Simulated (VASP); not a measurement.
Runs of VASP 6.6.1 on Ni. The structure is that of space group Im-3m (No. 229), or close to it. The cells are those of the table. This isn't the form of Ni at room conditions, which is fcc.

```csv
cell,gap on the mesh (eV),pressure (GPa)
"a = 2.343 Å, angles 109.5°, 1 atom",none,30.6
"a = 2.412 Å, angles 109.5°, 1 atom",none,(a)
"a = 2.508 Å, angles 109.5°, 1 atom",none,-11.0
"a = 2.477 Å, angles 109.5°, 1 atom",none,(b)
"a = 2.445 Å, angles 109.5°, 1 atom",none,0.1
```

Alike in all rows: task single point; level RPBE; potentials or basis VASP PAW PBE potentials, release 64 (Ni); no spin polarisation; k mesh 18 × 18 × 18; cutoff (eV) 600; smearing fermi-dirac 0.1 eV.

Task: Estimate the missing entries.

Result: (a) 7.9; (b) -6.1.

Caveats: the PAW data sets were made with another functional, which shifts forces and pressure a little; the run has no spin polarisation; the cell stands under pressure (at least some runs); the cell stands under tension (at least some runs).

A gap of «none» marks levels without a gap at the run's occupations.

Timing: 5 timed runs behind this (RPBE single point) took 18 to 19 s of wall time each (median 18 s), on one MPI rank of AMD EPYC 7R13 (Zen 3). Launch command: `mpirun -np 1 vasp_std > vasp.out`. The hosts were shared with other jobs, which can slow a run.
